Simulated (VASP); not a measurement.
Write the native input for VASP 6.6.1 that does the following.

```yaml
Task: single point
Functional: PBEsol
Potentials_or_basis: VASP PAW PBE potentials, release 64 (Ge_d)
Cutoff: 520 eV
k_mesh: 9 × 9 × 9
Occupations: gaussian, width 0.15 eV
Spin: no spin polarisation
Dipole_correction: no
Further_INCAR_settings: ALGO = Fast; EDIFF = 1e-07; NBANDS = 66
```

The structure of Ge lies in POSCAR:

```
Ge
1.0
    5.1701000000      2.9849586267      2.0698666667
   -5.1701000000      2.9849586267      2.0698666667
    0.0000000000     -5.9699172535      2.0698666667
Ge
8
Direct
    0.7160166262      0.7160166262      0.7160166262
    0.2839833738      0.2839833738      0.2839833738
    0.0302911486      0.7262027915      0.5337905696
    0.5337905696      0.0302911486      0.7262027915
    0.7262027915      0.5337905696      0.0302911486
    0.9697088514      0.2737972085      0.4662094304
    0.4662094304      0.9697088514      0.2737972085
    0.2737972085      0.4662094304      0.9697088514
```

One way to write it, as run:

INCAR

```
SYSTEM = Ge
PREC = Accurate
ENCUT = 520
EDIFF = 1E-7
ISMEAR = 0
SIGMA = 0.15
LREAL = .FALSE.
LASPH = .TRUE.
NELM = 60
ALGO = Fast
ISIF = 2
LWAVE = .FALSE.
LCHARG = .TRUE.
GGA = PS
LVHAR = .TRUE.
NBANDS = 66
KPAR = 4
```

KPOINTS

```
regular mesh
0
G
  9 9 9
  0 0 0
```

Potentials or basis: VASP PAW PBE potentials, release 64 (Ge_d).

Command:

```console
$ cat potpaw_PBE.64/Ge_d/POTCAR > POTCAR
$ mpirun -np 4 vasp_std > vasp.out
```

Results of the run:

| Quantity | Value |
| --- | --- |
| Pressure | -7.8 GPa |
| Largest force | 0.345 eV/Å |
| Band gap on the k mesh | zero (bands 56 and 57 overlap by 0.59 eV) |

Caveat: the cell stands under tension; semilocal functionals underestimate gaps, and a narrow one can read as zero; the PAW data sets were made with another functional, which shifts forces and pressure a little.

It took 22 min on 4 MPI ranks on Oxide Virtual Turin-like Processor, with other jobs on the host, peak memory 1 GiB a rank.
